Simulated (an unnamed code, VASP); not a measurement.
# Hf4F3 in VASP and in the unnamed code

```xyz
7
Lattice="3.1863 0.0010 -0.0279 -1.5925 2.7593 0.0306 -0.1256 0.0835 14.7681" Properties=species:S:1:pos:R:3 pbc="T T T"
Hf    2.3595    0.4911   12.5700
Hf   -0.6652    2.2224    2.0079
Hf    0.9488    1.2887    4.3537
Hf    0.7452    1.4250   10.2006
F    -0.6776    0.3907    0.6269
F    -0.6327    2.2002    5.7703
F     2.3264    0.5137    8.7827
```

Change from the starting cell: cell x1, atoms moved at random (sigma 0.15 Å) and cell strained at random (1.5 %), then relaxed without symmetry.

Alike in both runs: functional PBE; k mesh 6 × 6 × 2; occupations gaussian, width 0.2 eV; no spin polarisation.

The unnamed code relaxed the structure, and its values are those at the end. VASP's run is a single point on that final structure, the one shown.

|  | VASP | unnamed code |
| --- | --- | --- |
| version | VASP 6.6.1 | unnamed code |
| potentials or method | VASP PAW PBE potentials, release 64 (Hf_pv, F) | scalar-relativistic, plane waves, PAW |
| plane-wave cutoff (eV) | 520 | 420 |
| valence electrons in the cell | 61 | 125 |

The unnamed code gave:

- gap on the k mesh at the Fermi level (eV): none
- pressure (GPa): 0.0
- rms of the force components (eV/Å): 0.001

**Question.** Estimate VASP's values.

**Answer.** gap on the k mesh at the Fermi level (eV): none; pressure (GPa): -1.1; rms of the force components (eV/Å): 0.052.

A gap of «none» marks a metal or a gap that the smearing closes. VASP's potentials hold 61 valence electrons a cell and the unnamed code's 125, so a difference there can come from the potentials and not from the codes.

The k mesh is coarse, so the values compare programs but aren't converged. Neither program's run includes spin-orbit coupling.

How long it took:

- unnamed code: 5.6 min of wall time on 1 thread of an AMD EPYC 9R45 (Zen 5), started by `dft run input.yaml --threads 1 --pin off --max-ram 2560MiB --backend cpu --events-out ev --progress --plain --runs-dir out`.

Each time is that of a single run on a shared host, so it is rough. The unnamed code's time covers its whole relaxation, of 24 steps. The unnamed code was a development build.
